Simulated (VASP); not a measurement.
# GaN (R-3m) in VASP: single point with r2SCAN

Aim: the single point of GaN with r2SCAN.

All numbers are computed with VASP 6.6.1; they aren't measurements. Logs are shortened: lines on timing, memory, paths and dates and some standing lists are left out, and cuts for length are marked.

## 1. The cell of the first run

The structure is trigonal, space group R-3m (No. 166). The conventional cell has a = 2.888 Å, b = 2.888 Å, c = 7.381 Å, α = 90.00°, β = 90.00°, γ = 120.00°. Ga (site symmetry -3m) has 6 N at 2.07 Å within 2.7 Å. Within 2.7 Å of N (site symmetry -3m) lie 6 Ga at 2.07 Å.

## 2. Single point, r2SCAN (epitaxial 111 strain -3.2%)

Input file POSCAR:

```
GaN
1.0
    0.0591571486      2.1010433011      2.1010433011
    2.1010433011      0.0591571486      2.1010433011
    2.1010433011      2.1010433011      0.0591571486
Ga N
1 1
Direct
    0.0000000000      0.0000000000      0.0000000000
    0.5000000000      0.5000000000      0.5000000000
```

Input file INCAR.step1:

```
SYSTEM = GaN
ALGO     = Normal         ! electronic algorithm
EDIFF    = 1E-5           ! SCF threshold, eV
ENCUT    = 1460           ! plane-wave cutoff, eV
GGA      = PE             ! functional
GGA_COMPAT= .FALSE.      
ISMEAR   = 0              ! smearing method
LASPH    = .TRUE.         ! aspherical terms in the spheres
LCHARG   = .FALSE.        ! write CHGCAR
LREAL    = .FALSE.        ! projectors in reciprocal space
LWAVE    = .TRUE.         ! write WAVECAR
NBANDS   = 16             ! bands
NELM     = 120            ! most SCF steps
PREC     = Accurate       ! precision mode
SIGMA    = 0.01           ! smearing width, eV
```

Input file INCAR.step2:

```
SYSTEM = GaN
ALGO     = Normal         ! electronic algorithm
EDIFF    = 1E-6           ! SCF threshold, eV
ENCUT    = 1460           ! plane-wave cutoff, eV
GGA_COMPAT= .FALSE.      
ISIF     = 2              ! what is computed and relaxed
ISMEAR   = 0              ! smearing method
ISTART   = 1            
LASPH    = .TRUE.         ! aspherical terms in the spheres
LCHARG   = .TRUE.         ! write CHGCAR
LELF     = .TRUE.         ! ELF
LMIXTAU  = .TRUE.       
LREAL    = .FALSE.        ! projectors in reciprocal space
LVHAR    = .TRUE.       
LWAVE    = .FALSE.        ! write WAVECAR
METAGGA  = R2SCAN         ! meta-GGA
NBANDS   = 16             ! bands
NELM     = 120            ! most SCF steps
PREC     = Accurate       ! precision mode
SIGMA    = 0.01           ! smearing width, eV
```

Input file KPOINTS:

```
k-points
0
G
  10 10 10
  0 0 0
```

Potentials or basis: VASP PAW PBE potentials, release 64 (Ga_d, N_h).

Run with:

```bash
$ cat potpaw_PBE.64/Ga_d/POTCAR potpaw_PBE.64/N_h/POTCAR > POTCAR
$ cp INCAR.step1 INCAR
$ mpirun -np 1 vasp_std > vasp.out
$ cp INCAR.step2 INCAR
$ mpirun -np 1 vasp_std > vasp.out
```

OUTCAR:

```text
SYSTEM = GaN
   EDIFF = 1E-6
   ENCUT = 1460
   ISIF = 2
   ISMEAR = 0
   ISTART = 1
   LASPH = .TRUE.
   LREAL = .FALSE.
   METAGGA = R2SCAN
   NELM = 120
   PREC = Accurate

 ion  position               nearest neighbor table
   1  0.000  0.000  0.000-   2 2.07   2 2.07   2 2.07   2 2.07   2 2.07   2 2.07
   2  0.500  0.500  0.500-   1 2.07   1 2.07   1 2.07   1 2.07   1 2.07   1 2.07

  LATTYP: Found a trigonal (rhomboedric) cell.
 ALAT       =     2.9719127636
 COS(alpha) =     0.5279468137

  Lattice vectors:

 A1 = (   0.0591571486,   2.1010433011,   2.1010433011)
 A2 = (   2.1010433011,   0.0591571486,   2.1010433011)
 A3 = (   2.1010433011,   2.1010433011,   0.0591571486)

Analysis of symmetry for initial positions (statically):
=====================================================================
 Subroutine PRICEL returns:
 Original cell was already a primitive cell.

 Routine SETGRP: Setting up the symmetry group for a
 trigonal (rhombohedral) supercell.

 Subroutine GETGRP returns: Found 12 space group operations
 (whereof 12 operations were pure point group operations)
 out of a pool of 12 trial point group operations.

The static configuration has the point symmetry D_3d.

Analysis of symmetry for dynamics (positions and initial velocities):
=====================================================================
 Subroutine PRICEL returns:
 Original cell was already a primitive cell.

 Routine SETGRP: Setting up the symmetry group for a
 trigonal (rhombohedral) supercell.

 Subroutine GETGRP returns: Found 12 space group operations
 (whereof 12 operations were pure point group operations)
 out of a pool of 12 trial point group operations.

The dynamic configuration has the point symmetry D_3d.

 Subroutine INISYM returns: Found 12 space group operations
 (whereof 12 operations are pure point group operations),
 and found     1 'primitive' translations

----------------------------------------------------------------------------------------

                                     Primitive cell

  volume of cell :      17.7664

  direct lattice vectors                    reciprocal lattice vectors
     0.059157149  2.101043301  2.101043301    -0.248271090  0.241472179  0.241472179
     2.101043301  0.059157149  2.101043301     0.241472179 -0.248271090  0.241472179
     2.101043301  2.101043301  0.059157149     0.241472179  0.241472179 -0.248271090

  length of vectors
     2.971912764  2.971912764  2.971912764     0.422203933  0.422203933  0.422203933
[... 81 lines left out ...]
   EDIFF  = 0.1E-05   stopping-criterion for ELM
   LREAL  =      F    real-space projection
   EDIFFG = 0.1E-04   stopping-criterion for IOM
   NSW    =      0    number of steps for IOM
   IBRION =     -1    ionic relax: 0-MD 1-quasi-New 2-CG
   NFREE  =      0    steps in history (QN), initial steepest desc. (CG)
   ISIF   =      2    stress and relaxation
   ISYM   =      2    0-nonsym 1-usesym 2-fastsym
   POTIM  = 0.5000    time-step for ionic-motion
   TEBEG  =    0.0;   TEEND  =   0.0 temperature during run
   PSTRESS=    0.0 pullay stress
   NELECT =      18.0000    total number of electrons
   NUPDOWN=      -1.0000    fix difference up-down
   EMIN   =  10.00;   EMAX   =-10.00  energy-range for DOS
   EFERMI =   0.00;   METHOD = LEGACY
   ISMEAR =     0;   SIGMA  =   0.01  broadening in eV -4-tet -1-fermi 0-gaus
   EFERMI_NEDOS =   21; number of points for ismear=-14 and -15
   IALGO  =     38    algorithm
   IMIX   =      4    mixing-type and parameters
     AMIX     =   0.40;   BMIX     =  1.00
     AMIX_MAG =   1.60;   BMIX_MAG =  1.00
  volume/ion in A,a.u.               =       8.88        59.95
  Fermi-wavevector in a.u.,A,eV,Ry     =   1.644242  3.107168 36.783803  2.703533
  Thomas-Fermi vector in A             =   2.734241
   LORBIT       =      0    0 simple, 1 ext, 2 COOP (PROOUT), +10 PAW based schemes
   METAGGA = R2SCAN    functional components
   LHFCALC =     F    Hartree Fock is set to
   AEXX    =    0.0000 exact exchange contribution
   IVDW    =     0    specifies the selected vdW correction
   LEPSILON=     F    determine dielectric tensor
   LRPA    =     F    only Hartree local field effects (RPA)
 non-spin polarized calculation
 Gauss-broadening in eV      SIGMA  =   0.01
  energy-cutoff  :     1460.00
  volume of cell :       17.77
 maximum number of plane-waves:      2282
 NGX is ok and might be reduce to    40

 number of electron      18.0000000 magnetization

 Free energy of the ion-electron system (eV)
  ---------------------------------------------------
  ext. energy  EPLUGINS =         0.00000000
  ---------------------------------------------------
  free energy    TOTEN  =       -20.89349094 eV

  energy without entropy =      -20.89349094  energy(sigma->0) =      -20.89349094

 E-fermi :   9.0938     XC(G=0): -14.5612

 val. band max:        8.9417235829   @ k =   0.4000   0.3000   0.3000
 cond. band min:      10.3148696207   @ k =   0.5000   0.5000  -0.0000
 fundamental gap:      1.3731460378
 Fermi energy:         9.0938183335

 k-point     1 :       0.0000    0.0000    0.0000
  band No.  band energies     occupation
      1      -9.8735      2.00000
      2      -5.5627      2.00000
      3      -5.5565      2.00000
      4      -5.5565      2.00000
      5      -5.4551      2.00000
      6      -5.4550      2.00000
[... 433 lines left out ...]
      3      -5.4263      2.00000
      4      -5.3513      2.00000
      5      -5.2797      2.00000
      6      -4.4789      2.00000
[... 8 lines left out ...]
     15      35.3829      0.00000
     16      37.4692      0.00000

 [... further k-points ...]

------------------------ aborting loop because EDIFF is reached ----------------------------------------

  FORCE on cell =-STRESS in cart. coord.  units (eV):
  Direction    XX          YY          ZZ          XY          YZ          ZX
  --------------------------------------------------------------------------------------
  -------------------------------------------------------------------------------------
  Total        1.8225038      1.8225038      1.8225038     -0.8233601     -0.8233601     -0.8233601
  in kB      164.3537477    164.3537477    164.3537477    -74.2507679    -74.2507679    -74.2507679
  external PRESSURE =     164.3537477 kB  Pullay stress =       0.0000000 kB

 VOLUME and BASIS-vectors are now :
 -----------------------------------------------------------------------------
  energy-cutoff  :     1460.00
  volume of cell :       17.77
      direct lattice vectors                 reciprocal lattice vectors
     0.059157149  2.101043301  2.101043301    -0.248271090  0.241472179  0.241472179
     2.101043301  0.059157149  2.101043301     0.241472179 -0.248271090  0.241472179
     2.101043301  2.101043301  0.059157149     0.241472179  0.241472179 -0.248271090

 POSITION                                       TOTAL-FORCE (eV/Angst)
 -----------------------------------------------------------------------------------
      0.00000      0.00000      0.00000        -0.000000      0.000000     -0.000000
      2.13062      2.13062      2.13062         0.000000     -0.000000      0.000000
 -----------------------------------------------------------------------------------
    total drift:                                0.000000     -0.000000     -0.000000

  FREE ENERGIE OF THE ION-ELECTRON SYSTEM (eV)
  ---------------------------------------------------
  free  energy   TOTEN  =       -20.8934909362 eV

  energy  without entropy=      -20.8934909362  energy(sigma->0) =      -20.89349094
```

OSZICAR.step1:

```text
N       E                     dE             d eps       ncg     rms          rms(c)
DAV:   1     0.129419305487E+03    0.12942E+03   -0.16373E+04  4248   0.399E+03
DAV:   2    -0.166509133896E+01   -0.13108E+03   -0.11988E+03  4160   0.524E+02
DAV:   3    -0.127779328975E+02   -0.11113E+02   -0.10960E+02  4184   0.101E+02
DAV:   4    -0.129583972476E+02   -0.18046E+00   -0.18026E+00  4600   0.126E+01
DAV:   5    -0.129601344216E+02   -0.17372E-02   -0.17371E-02  4552   0.118E+00    0.748E+00
DAV:   6    -0.110893843282E+02    0.18708E+01   -0.43077E+00  5296   0.421E+01    0.177E+00
DAV:   7    -0.110762133095E+02    0.13171E-01   -0.21422E-01  4424   0.476E+00    0.116E+00
DAV:   8    -0.110633344741E+02    0.12879E-01   -0.27227E-02  4416   0.244E+00    0.222E-01
DAV:   9    -0.110623257954E+02    0.10087E-02   -0.42474E-03  4888   0.193E+00    0.723E-02
DAV:  10    -0.110623276326E+02   -0.18372E-05   -0.33759E-04  4880   0.265E-01    0.140E-02
DAV:  11    -0.110623346601E+02   -0.70275E-05   -0.25828E-05  4240   0.580E-02
   1 F= -.11062335E+02 E0= -.11062335E+02  d E =-.547933E-91
```

Run time: 7.5 min. Hardware: 1 thread of Intel Xeon Platinum 8488C (Sapphire Rapids), shared host; peak memory 0.38 GiB.

What came out:

```yaml
Free_energy: -20.8935 eV
Pressure: 16.4 GPa
Band_gap_on_the_k_mesh: 1.37 eV (least direct gap 3.87 eV)
```

Stress tensor (GPa, compression positive):
```
16.44 -7.43 -7.43
-7.43 16.44 -7.43
-7.43 -7.43 16.44
```

Caveat: the cell differs from its parent crystal (epitaxial 111 strain -3.2%); the cell stands under pressure; the structure was generated, so it needn't be the stable form of GaN; the PAW data sets were made with another functional, which shifts forces and pressure a little.
